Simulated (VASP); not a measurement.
# PtBr (P4/mmm) in VASP: further runs

The runs below take PtBr through relaxation of cell and atoms, with r2SCAN.

Program: VASP 6.6.1. These are calculated values, not measurements. Logs are shortened: lines on timing, memory, paths and dates and some standing lists are left out, and cuts for length are marked.

## Step 1: The cell of the first run

Symmetry: P4/mmm, No. 123, tetragonal system. Conventional cell: a = 3.201 Å, b = 3.201 Å, c = 4.382 Å, α = 90.00°, β = 90.00°, γ = 90.00°. Pt (site symmetry 4/mmm) has 8 Br at 3.15 Å and 4 Pt at 3.20 Å within 4.1 Å. Br (site symmetry 4/mmm) has 8 Pt at 3.15 Å and 4 Br at 3.20 Å within 4.1 Å.

## Step 2: Relaxation of cell and atoms, r2SCAN

POSCAR

```
PtBr
1.0
    3.2005720000      0.0000000000      0.0000000000
    0.0000000000      3.2005720000      0.0000000000
    0.0000000000      0.0000000000      4.3816090000
Pt Br
1 1
Direct
    0.5000000000      0.5000000000      0.5000000000
    0.0000000000      0.0000000000      0.0000000000
```

INCAR.step1

```
SYSTEM = PtBr
PREC     = Accurate       ! precision mode
ENCUT    = 550            ! plane-wave cutoff, eV
ISMEAR   = 1              ! smearing method
SIGMA    = 0.005          ! smearing width, eV
LREAL    = .FALSE.        ! projectors in reciprocal space
LASPH    = .TRUE.         ! aspherical terms in the spheres
NELM     = 120            ! most SCF steps
GGA      = PE             ! functional
ALGO     = Normal         ! electronic algorithm
EDIFF    = 1E-5           ! SCF threshold, eV
LWAVE    = .TRUE.         ! write WAVECAR
LCHARG   = .FALSE.        ! write CHGCAR
GGA_COMPAT= .FALSE.      
IBRION   = 2              ! ionic algorithm
ISIF     = 3              ! what is computed and relaxed
EDIFFG   = -0.005         ! ionic threshold
NELMIN   = 4            
NSW      = 100            ! ionic steps
```

INCAR.step2

```
SYSTEM = PtBr
PREC     = Accurate       ! precision mode
ENCUT    = 550            ! plane-wave cutoff, eV
EDIFF    = 1E-7           ! SCF threshold, eV
ISMEAR   = 1              ! smearing method
SIGMA    = 0.005          ! smearing width, eV
LREAL    = .FALSE.        ! projectors in reciprocal space
LASPH    = .TRUE.         ! aspherical terms in the spheres
NELM     = 120            ! most SCF steps
ALGO     = Normal         ! electronic algorithm
ISIF     = 3              ! what is computed and relaxed
LWAVE    = .FALSE.        ! write WAVECAR
LCHARG   = .FALSE.        ! write CHGCAR
METAGGA  = R2SCAN         ! meta-GGA
LMIXTAU  = .TRUE.       
IBRION   = 2              ! ionic algorithm
NSW      = 60             ! ionic steps
EDIFFG   = -0.1           ! ionic threshold
ISTART   = 1            
GGA_COMPAT= .FALSE.      
NELMIN   = 4
```

KPOINTS

```
Automatic mesh
0
G
  6 6 4
  0 0 0
```

Potentials or basis: VASP PAW PBE potentials, release 64 (Pt, Br).

Run with:

```
$ cat potpaw_PBE.64/Pt/POTCAR potpaw_PBE.64/Br/POTCAR > POTCAR
$ cp INCAR.step1 INCAR
$ mpirun -np 1 vasp_std > vasp.out
$ cp INCAR.step2 INCAR
$ mpirun -np 1 vasp_std > vasp.out
```

OUTCAR:

```text
SYSTEM = PtBr
   PREC = Accurate
   ENCUT = 550
   EDIFF = 1E-7
   ISMEAR = 1
   LREAL = .FALSE.
   LASPH = .TRUE.
   NELM = 120
   ISIF = 3
   METAGGA = R2SCAN
   IBRION = 2
   NSW = 60
   EDIFFG = -0.1
   ISTART = 1
   NELMIN = 4

 ion  position               nearest neighbor table
   1  0.500  0.500  0.500-
   2  0.000  0.000  0.000-

  LATTYP: Found a simple tetragonal cell.
 ALAT       =     3.2005720000
 C/A-ratio  =     1.3690081023

  Lattice vectors:

 A1 = (   3.2005720000,   0.0000000000,   0.0000000000)
 A2 = (   0.0000000000,   3.2005720000,   0.0000000000)
 A3 = (   0.0000000000,   0.0000000000,   4.3816090000)

Analysis of symmetry for initial positions (statically):
=====================================================================
 Subroutine PRICEL returns:
 Original cell was already a primitive cell.

 Routine SETGRP: Setting up the symmetry group for a
 simple tetragonal supercell.

 Subroutine GETGRP returns: Found 16 space group operations
 (whereof 16 operations were pure point group operations)
 out of a pool of 16 trial point group operations.

The static configuration has the point symmetry D_4h.

Analysis of symmetry for dynamics (positions and initial velocities):
=====================================================================
 Subroutine PRICEL returns:
 Original cell was already a primitive cell.

 Routine SETGRP: Setting up the symmetry group for a
 simple tetragonal supercell.

 Subroutine GETGRP returns: Found 16 space group operations
 (whereof 16 operations were pure point group operations)
 out of a pool of 16 trial point group operations.

The dynamic configuration has the point symmetry D_4h.

 Subroutine INISYM returns: Found 16 space group operations
 (whereof 16 operations are pure point group operations),
 and found     1 'primitive' translations

----------------------------------------------------------------------------------------

                                     Primitive cell

  volume of cell :      44.8837

  direct lattice vectors                    reciprocal lattice vectors
     3.200572000  0.000000000  0.000000000     0.312444151  0.000000000  0.000000000
     0.000000000  3.200572000  0.000000000     0.000000000  0.312444151  0.000000000
     0.000000000  0.000000000  4.381609000     0.000000000  0.000000000  0.228226663

  length of vectors
     3.200572000  3.200572000  4.381609000     0.312444151  0.312444151  0.228226663

  position of ions in fractional coordinates (direct lattice)
     0.500000000  0.500000000  0.500000000
     0.000000000  0.000000000  0.000000000

  ion indices of the primitive-cell ions
   primitive index   ion index
                 1           1
                 2           2

----------------------------------------------------------------------------------------

 KPOINTS: Automatic mesh

Automatic generation of k-mesh.
 Grid dimensions read from file:
 generate k-points for:    6    6    4

 Generating k-lattice:

  Cartesian coordinates                     Fractional coordinates (reciprocal lattice)
     0.052074025  0.000000000  0.000000000     0.166666667  0.000000000  0.000000000
     0.000000000  0.052074025  0.000000000     0.000000000  0.166666667  0.000000000
     0.000000000  0.000000000  0.057056666     0.000000000  0.000000000  0.250000000

  Length of vectors
     0.052074025  0.052074025  0.057056666

  Shift w.r.t. Gamma in fractional coordinates (k-lattice)
     0.000000000  0.000000000  0.000000000

 Subroutine IBZKPT returns following result:
 ===========================================

 Found     30 irreducible k-points:

 Following reciprocal coordinates:
            Coordinates               Weight
  0.000000  0.000000  0.000000      1.000000
  0.166667  0.000000  0.000000      4.000000
  0.333333  0.000000  0.000000      4.000000
  0.500000  0.000000  0.000000      2.000000
  0.166667  0.166667  0.000000      4.000000
  0.333333  0.166667  0.000000      8.000000
[... 16 lines left out ...]
  0.333333  0.000000  0.500000      4.000000
  0.500000  0.000000  0.500000      2.000000
 [... further k-points ...]
   k-points           NKPTS =     30   k-points in BZ     NKDIM =     30   number of bands    NBANDS=     12
   number of dos      NEDOS =    301   number of ions     NIONS =      2
   total plane-waves  NPLWV =  20736
   dimension x,y,z NGX =    24 NGY =   24 NGZ =   36
   dimension x,y,z NGXF=    48 NGYF=   48 NGZF=   72
   ions per type =               1   1
   NGX,Y,Z   is equivalent  to a cutoff of  12.47, 12.47, 13.66 a.u.
   NGXF,Y,Z  is equivalent  to a cutoff of  24.93, 24.93, 27.32 a.u.
 SYSTEM =  PtBr
   PREC   = accura    normal or accurate (medium, high low for compatibility)
   ISTART =      1    job   : 0-new  1-cont  2-samecut
   ICHARG =      0    charge: 1-file 2-atom 10-const
   ISPIN  =      1    spin polarized calculation?
   LNONCOLLINEAR =      F non collinear calculations
   LSORBIT =      F    spin-orbit coupling
   LASPH  =      T    aspherical Exc in radial PAW
   ENCUT  =  550.0 eV  40.42 Ry    6.36 a.u.   6.12  6.12  8.38*2*pi/ulx,y,z
   NELM   =    120;   NELMIN=  4; NELMDL=  0     # of ELM steps
   EDIFF  = 0.1E-06   stopping-criterion for ELM
   LREAL  =      F    real-space projection
   EDIFFG = -.1E+00   stopping-criterion for IOM
   NSW    =     60    number of steps for IOM
   IBRION =      2    ionic relax: 0-MD 1-quasi-New 2-CG
   NFREE  =      1    steps in history (QN), initial steepest desc. (CG)
   ISIF   =      3    stress and relaxation
   ISYM   =      2    0-nonsym 1-usesym 2-fastsym
   POTIM  = 0.5000    time-step for ionic-motion
   TEBEG  =    0.0;   TEEND  =   0.0 temperature during run
   PSTRESS=    0.0 pullay stress
   NELECT =      17.0000    total number of electrons
   NUPDOWN=      -1.0000    fix difference up-down
   EMIN   =  10.00;   EMAX   =-10.00  energy-range for DOS
   EFERMI =   0.00;   METHOD = LEGACY
   ISMEAR =     1;   SIGMA  =   0.01  broadening in eV -4-tet -1-fermi 0-gaus
   EFERMI_NEDOS =   21; number of points for ismear=-14 and -15
   IALGO  =     38    algorithm
   IMIX   =      4    mixing-type and parameters
     AMIX     =   0.40;   BMIX     =  1.00
     AMIX_MAG =   1.60;   BMIX_MAG =  1.00
  volume/ion in A,a.u.               =      22.44       151.45
  Fermi-wavevector in a.u.,A,eV,Ry     =   1.184481  2.238345 19.088918  1.402996
  Thomas-Fermi vector in A             =   2.320695
   LORBIT       =      0    0 simple, 1 ext, 2 COOP (PROOUT), +10 PAW based schemes
   METAGGA = R2SCAN    functional components
   LHFCALC =     F    Hartree Fock is set to
   AEXX    =    0.0000 exact exchange contribution
   IVDW    =     0    specifies the selected vdW correction
   LEPSILON=     F    determine dielectric tensor
   LRPA    =     F    only Hartree local field effects (RPA)
 conjugate gradient relaxation of ions
 non-spin polarized calculation
 Methfessel and Paxton  Order N= 1 SIGMA  =   0.01
  energy-cutoff  :      550.00
  volume of cell :       44.88
 maximum number of plane-waves:      1344
   NGX = 13   NGY = 13   NGZ = 17

--------------------------------------- Ionic step        1  -------------------------------------------

 number of electron      16.9999999 magnetization

 Free energy of the ion-electron system (eV)
  ---------------------------------------------------
  ext. energy  EPLUGINS =         0.00000000
  ---------------------------------------------------
  free energy    TOTEN  =       -62.51122237 eV

  energy without entropy =      -62.51122498  energy(sigma->0) =      -62.51122324

------------------------ aborting loop because EDIFF is reached ----------------------------------------

  FORCE on cell =-STRESS in cart. coord.  units (eV):
  Direction    XX          YY          ZZ          XY          YZ          ZX
  --------------------------------------------------------------------------------------
  -------------------------------------------------------------------------------------
  Total       -2.7646927     -2.7646927     -3.1653299      0.0000000      0.0000000     -0.0000000
  in kB      -98.6889716    -98.6889716   -112.9901894      0.0000000      0.0000000     -0.0000000
  external PRESSURE =    -103.4560442 kB  Pullay stress =       0.0000000 kB
[... 57 lines left out ...]
  energy  without entropy=      -62.7661492216  energy(sigma->0) =      -62.76624017

--------------------------------------- Ionic step        3  -------------------------------------------

 number of electron      17.0000001 magnetization

 Free energy of the ion-electron system (eV)
  ---------------------------------------------------
  ext. energy  EPLUGINS =         0.00000000
  ---------------------------------------------------
  free energy    TOTEN  =       -62.78976462 eV

  energy without entropy =      -62.78968213  energy(sigma->0) =      -62.78973712

 E-fermi :   6.8528     XC(G=0): -12.1899

 val. band max:        6.8519525760   @ k =   0.5000   0.0000   0.2500
 cond. band min:       6.8612752745   @ k =   0.0000   0.0000   0.2500
 fundamental gap:      0.0093226985
 Fermi energy:         6.8527631036

 k-point     1 :       0.0000    0.0000    0.0000
  band No.  band energies     occupation
      1     -11.0595      2.00000
      2       1.7259      2.00000
      3       2.5470      2.00000
      4       3.1107      2.00000
      5       5.3098      2.00000
      6       5.3098      2.00000
      7       5.5339      2.00000
      8       5.5339      2.00000
      9       5.9514      2.00000
     10       6.2229      2.00000
     11      15.8627      0.00000
     12      16.0490      0.00000
[... 331 lines left out ...]
 k-point    24 :       0.5000    0.0000    0.5000
  band No.  band energies     occupation
      1      -9.7434      2.00000
      2      -0.0633      2.00000
      3       1.5002      2.00000
      4       2.9362      2.00000
      5       4.8536      2.00000
      6       5.0820      2.00000
      7       5.3120      2.00000
      8       5.5971      2.00000
      9       6.2204      2.00000
     10       8.7513      0.00000
     11      14.4346      0.00000
     12      17.5213      0.00000

 [... further k-points ...]

------------------------ aborting loop because EDIFF is reached ----------------------------------------

  FORCE on cell =-STRESS in cart. coord.  units (eV):
  Direction    XX          YY          ZZ          XY          YZ          ZX
  --------------------------------------------------------------------------------------
  -------------------------------------------------------------------------------------
  Total        0.0159282      0.0159282     -0.0081601      0.0000000      0.0000000      0.0000000
  in kB        0.6760088      0.6760088     -0.3463219      0.0000000      0.0000000      0.0000000
  external PRESSURE =       0.3352319 kB  Pullay stress =       0.0000000 kB
[... 17 lines left out ...]
  FREE ENERGIE OF THE ION-ELECTRON SYSTEM (eV)
  ---------------------------------------------------
  free  energy   TOTEN  =       -62.7897646204 eV

  energy  without entropy=      -62.7896821288  energy(sigma->0) =      -62.78973712

 reached required accuracy - stopping structural energy minimisation
```

It took 5.5 min on 1 thread of Intel Xeon (Emerald Rapids), shared host; peak memory 0.18 GiB.

What came out:

- Free energy: -62.7898 eV
- Relaxed volume: 18.88 Å³/atom
- Relaxed cell: a = 3.029 Å, b = 3.029 Å, c = 4.113 Å, α = 90.00°, β = 90.00°, γ = 90.00°
- Space group after relaxing (to 0.1 Å): P4/mmm (No. 123)
- Energy gained by relaxing: 139.3 meV/atom
- Ionic steps: 3
- Pressure after relaxing: 0.0 GPa
- Band gap on the k mesh: zero (an odd number of electrons rules out a gap without spin polarisation)

Step by step:
| step | energy change (eV) | largest force (eV/Å) | pressure (GPa) | volume (Å³) |
| --- | --- | --- | --- | --- |
| 1 | 0.0000 | 0.0000 | -10.35 | 44.88 |
| 2 | -0.2551 | 0.0000 | 4.77 | 36.11 |
| 3 | -0.2785 | 0.0000 | 0.03 | 37.75 |

Final structure:
```
CELL_PARAMETERS angstrom
3.02944 0.00000 0.00000
0.00000 3.02944 0.00000
0.00000 0.00000 4.11338
ATOMIC_POSITIONS crystal
Pt 0.50000 0.50000 0.50000
Br 0.00000 0.00000 0.00000
```

Caveat: the volume moved by over 15 % at a fixed basis, so the end points are rough; the PAW data sets were made with another functional, which shifts forces and pressure a little; spin-orbit coupling is left out, which moves the levels of the heavy elements; an odd number of electrons without spin polarisation forces a metal; a magnetic or distorted state may lie lower.

## Step 3: Relaxation of cell and atoms, r2SCAN

POSCAR is that of step 2.

INCAR.step1

```
SYSTEM = PtBr
PREC     = Accurate       ! precision mode
ENCUT    = 550            ! plane-wave cutoff, eV
ISMEAR   = 0              ! smearing method
SIGMA    = 0.1211         ! smearing width, eV
LREAL    = .False.        ! projectors in reciprocal space
LASPH    = .True.         ! aspherical terms in the spheres
NELM     = 120            ! most SCF steps
GGA      = PE             ! functional
ALGO     = Normal         ! electronic algorithm
EDIFF    = 1E-5           ! SCF threshold, eV
LWAVE    = .True.         ! write WAVECAR
LCHARG   = .False.        ! write CHGCAR
GGA_COMPAT= .False.      
IBRION   = 2              ! ionic algorithm
ISIF     = 3              ! what is computed and relaxed
EDIFFG   = -0.005         ! ionic threshold
NELMIN   = 4            
NSW      = 100            ! ionic steps
```

INCAR.step2

```
SYSTEM = PtBr
PREC     = Accurate       ! precision mode
ENCUT    = 550            ! plane-wave cutoff, eV
EDIFF    = 1E-7           ! SCF threshold, eV
ISMEAR   = 0              ! smearing method
SIGMA    = 0.1211         ! smearing width, eV
LREAL    = .False.        ! projectors in reciprocal space
LASPH    = .True.         ! aspherical terms in the spheres
NELM     = 120            ! most SCF steps
ALGO     = Normal         ! electronic algorithm
ISIF     = 3              ! what is computed and relaxed
LWAVE    = .False.        ! write WAVECAR
LCHARG   = .False.        ! write CHGCAR
METAGGA  = R2SCAN         ! meta-GGA
LMIXTAU  = .True.       
IBRION   = 2              ! ionic algorithm
NSW      = 60             ! ionic steps
EDIFFG   = -0.01          ! ionic threshold
ISTART   = 1            
GGA_COMPAT= .False.      
NELMIN   = 4
```

KPOINTS

```
Automatic mesh
0
Gamma
  6 6 4
  0 0 0
```

Potentials or basis: VASP PAW PBE potentials, release 64 (Pt, Br).

Run with:

```
$ cat potpaw_PBE.64/Pt/POTCAR potpaw_PBE.64/Br/POTCAR > POTCAR
$ cp INCAR.step1 INCAR
$ mpirun -np 1 vasp_std > vasp.out
$ cp INCAR.step2 INCAR
$ mpirun -np 1 vasp_std > vasp.out
```

Run time: 13 min. Hardware: 1 thread of Intel Xeon 8481C, shared host; peak memory 0.19 GiB.

Results (log left out):

- Free energy: -62.9868 eV
- Relaxed volume: 18.91 Å³/atom
- Relaxed cell: a = 3.322 Å, b = 3.322 Å, c = 3.426 Å, α = 90.00°, β = 90.00°, γ = 90.00°
- Space group after relaxing (to 0.1 Å): P4/mmm (No. 123)
- Energy gained by relaxing: 227.7 meV/atom
- Ionic steps: 16
- Pressure after relaxing: 0.0 GPa
- Band gap on the k mesh: zero (an odd number of electrons rules out a gap without spin polarisation)

Step by step:
```csv
step,energy change (eV),largest force (eV/Å),pressure (GPa),volume (Å³)
1,0.0000,0.0000,-10.19,44.88
2,-0.2600,0.0000,4.68,36.23
3,-0.2801,0.0000,0.22,37.75
4,-0.2907,0.0000,0.31,37.77
5,-0.3400,0.0000,0.36,37.77
6,-0.4355,0.0000,0.68,37.55
7,-0.3821,0.0000,5.35,36.11
8,-0.4480,0.0000,2.17,37.04
9,-0.4519,0.0000,1.75,37.17
10,-0.4461,0.0000,-2.18,38.74
11,-0.4546,0.0000,0.25,37.73
12,-0.4546,0.0000,0.25,37.72
13,-0.4551,0.0000,0.13,37.76
14,-0.4553,0.0000,0.08,37.79
15,-0.4553,0.0000,-0.10,37.84
16,-0.4553,0.0000,-0.03,37.81
```

Final structure:
```yaml
crystal:
  lattice:
    - [3.32224, 0.00000, 0.00000]
    - [0.00000, 3.32224, 0.00000]
    - [0.00000, 0.00000, 3.42609]
  atoms:
    - { symbol: Pt, position: [0.50000, 0.50000, 0.50000] }
    - { symbol: Br, position: [0.00000, 0.00000, 0.00000] }
```

Levels at points of the mesh, in eV from the Fermi level:
```tsv
k point	band 7	band 8	band 9	band 10	band 11	band 12
(0.00, 0.00, 0.00)	-1.55	-1.55	-1.45	-1.22	8.84	8.85
(0.50, 0.00, 0.00)	-0.83	0.47	0.51	4.08	4.74	7.25
(0.50, 0.50, 0.00)	-2.32	-2.13	-0.68	1.31	8.88	8.88
(0.00, 0.00, 0.50)	-1.09	0.56	0.56	4.31	4.74	7.24
(0.50, 0.00, 0.50)	-2.14	-1.97	-0.81	1.01	9.09	9.36
(0.50, 0.50, 0.50)	0.70	0.70	0.78	2.88	2.88	2.90
```

Caveat: the volume moved by over 15 % at a fixed basis, so the end points are rough; the PAW data sets were made with another functional, which shifts forces and pressure a little; spin-orbit coupling is left out, which moves the levels of the heavy elements; an odd number of electrons without spin polarisation forces a metal; a magnetic or distorted state may lie lower.
